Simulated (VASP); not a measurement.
# AlAs (m): single point with PBEsol

Crystal: AlAs (m).

```xyz
4
Lattice="4.0046 0.0000 0.0000 0.0000 5.6633 0.0000 0.0000 0.0000 4.0225" Properties=species:S:1:pos:R:3 pbc="T T T"
Al    0.0000    0.0000    0.0000
Al    2.0023    2.8316    2.0112
As    0.0000    1.4158    2.0112
As    2.0023    4.2475    0.0000
```

```
Program             : VASP 6.6.1
Task                : single point
Functional          : PBEsol
Potentials or basis : VASP PAW PBE potentials, release 64 (Al, As)
Cutoff              : 500 eV
k mesh              : 8 × 6 × 8
Occupations         : gaussian, width 0.02 eV
Spin                : no spin polarisation
```

The pressure is 0.4 GPa. The largest force is 0.036 eV/Å and the band gap on the k mesh is 1.31 eV.

Forces in eV/Å, atoms in the order of the input:
```
Al   0.000  0.036  0.000
Al   0.000  0.036  0.000
As   0.000 -0.036  0.000
As   0.000 -0.036  0.000
```

Stress tensor (GPa, compression positive):
```
0.70 0.00 0.00
0.00 0.45 0.00
0.00 0.00 0.01
```

Levels at points of the mesh, in eV from the valence-band top:
| k point | band 4 | band 5 | band 6 | band 7 | band 8 | band 9 | band 10 | band 11 | band 12 | band 13 |
| --- | --- | --- | --- | --- | --- | --- | --- | --- | --- | --- |
| (0.00, 0.00, 0.00) | -2.21 | -2.17 | -0.02 | 0.00 | 0.00 | 1.31 | 1.93 | 2.20 | 4.22 | 4.25 |
| (0.50, 0.00, 0.00) | -4.56 | -2.88 | -2.88 | -0.92 | -0.92 | 3.29 | 3.29 | 5.63 | 5.63 | 5.83 |
| (0.00, 0.50, 0.00) | -3.22 | -1.38 | -1.38 | -1.34 | -1.34 | 2.49 | 2.49 | 3.68 | 3.68 | 6.77 |
| (0.50, 0.50, 0.00) | -5.58 | -0.85 | -0.85 | -0.83 | -0.83 | 2.04 | 2.04 | 4.59 | 4.59 | 4.64 |
| (0.00, 0.00, 0.50) | -4.55 | -2.89 | -2.89 | -0.90 | -0.90 | 3.32 | 3.32 | 5.68 | 5.68 | 5.87 |
| (0.50, 0.00, 0.50) | -5.43 | -2.18 | -2.18 | -2.17 | -2.17 | 1.33 | 1.33 | 2.22 | 2.22 | 10.21 |
| (0.00, 0.50, 0.50) | -5.58 | -0.83 | -0.83 | -0.81 | -0.81 | 2.07 | 2.07 | 4.62 | 4.62 | 4.64 |
| (0.50, 0.50, 0.50) | -5.08 | -3.20 | -3.20 | -2.85 | -2.85 | 4.24 | 4.24 | 5.60 | 5.60 | 5.64 |

It used 140 s of CPU time on 1 thread of AMD EPYC 7R13 Processor (Zen 3), on a shared host.

Caveat: the PAW data sets were made with another functional, which shifts forces and pressure a little. PBEsol gaps usually lie below the measured ones, often by a third to a half.
